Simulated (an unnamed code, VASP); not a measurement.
# Two plane-wave programs on GaP

```
Ga P
1.0
     0.00000    2.72571    2.72571
     2.72571    0.00000    2.72571
     2.72571    2.72571    0.00000
Ga P
1 1
Direct
  0.00000 0.00000 0.00000
  0.25000 0.25000 0.25000
```

Alike in both runs: task relaxation of the atoms; functional r2SCAN; k mesh 10 × 10 × 10; occupations fermi-dirac, width 0.02 eV; no spin polarisation.

|  | VASP | unnamed code |
| --- | --- | --- |
| version | VASP 6.6.1 | unnamed code |
| potentials or method | VASP PAW PBE potentials, release 64 (Ga_d, P) | PAW plane waves |
| plane-wave cutoff (eV) | 520 | 500 |
| valence electrons in the cell | 18 | 18 |

The unnamed code gave:

- gap on the k mesh at the Fermi level, each at its own relaxed structure (eV): 1.86

Task: Estimate VASP's values.

Result: gap on the k mesh at the Fermi level, each at its own relaxed structure (eV): 1.87.

VASP's potentials were made for PBE, not for r2SCAN. The unnamed code's warnings: stress scf threshold loose.

Noted on VASP's run: the relaxation stopped at its first step, so nothing moved.

Run times:

|  | VASP | unnamed code |
| --- | --- | --- |
| wall time | not given | 5.3 s |
| run on | 1 core | 2 threads |
| processor | Intel Xeon Platinum 8488C (Sapphire Rapids) | Intel Xeon Platinum 8488C (Sapphire Rapids) |
| launch command | `mpirun -np 1 vasp_std > vasp.out` | `dft run input.yaml --threads 2 --pin off --max-ram 5632MiB --backend cpu --events-out ev --progress --plain --runs-dir out` |

Each time is that of a single run on a shared host, so it is rough. The unnamed code's time covers its whole relaxation. The unnamed code was a development build.
